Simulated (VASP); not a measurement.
A run of VASP 6.6.1 is set up as follows.

File INCAR:

```
PREC = Accurate
ENCUT = 600
EDIFF = 1E-7
ISMEAR = -1
SIGMA = 0.05
LREAL = F
LASPH = T
NELM = 120
ALGO = Normal
ISIF = 3
LWAVE = F
LCHARG = F
GGA = PE
IVDW = 12
IBRION = 2
NSW = 60
EDIFFG = -0.01
GGA_COMPAT = F
NELMIN = 4
```

The input KPOINTS:

```
regular mesh
0
Gamma
  7 7 7
```

The input POSCAR:

```
RaF2
1.0
    0.0000000000      3.1840000000      3.1840000000
    3.1840000000      0.0000000000      3.1840000000
    3.1840000000      3.1840000000      0.0000000000
Ra F
1 2
Direct
    0.0000000000      0.0000000000      0.0000000000
    0.7500000000      0.7500000000      0.7500000000
    0.2500000000      0.2500000000      0.2500000000
```

Potentials or basis: VASP PAW PBE potentials, release 64 (Ra_sv, F).

Launch:

```sh
$ cat potpaw_PBE.64/Ra_sv/POTCAR potpaw_PBE.64/F/POTCAR > POTCAR
$ mpirun -np 1 vasp_std > vasp.out
```

Problem. What does it give for the band gap on the k mesh?

Solution. 6.03 eV (least direct gap 6.16 eV).

Problem. What does it give for the dispersion energy per atom?

Solution. -0.128 eV.

Problem. Predict the relaxed volume.

Solution. 21.81 Å³/atom.

Problem. Predict the space group after relaxing (to 0.1 Å).

Solution. Fm-3m (No. 225).

Final structure:
```
Ra F
1.0
     0.00000    3.19816    3.19816
     3.19816    0.00000    3.19816
     3.19816    3.19816    0.00000
Ra F
1 2
Direct
  0.00000 0.00000 0.00000
  0.75000 0.75000 0.75000
  0.25000 0.25000 0.25000
```

Caveat: spin-orbit coupling is left out, which moves the levels of the heavy elements; an odd mesh through Γ misses points on the zone boundary, where band edges can lie. Zero-point motion and thermal expansion aren't in these numbers.

Timing: the PBE+D3(BJ) cell relaxation behind this (3 atoms in its input) took 63 s on one MPI rank of AMD EPYC 7R43 (Zen 3). The host was shared with other jobs, which can slow a run.
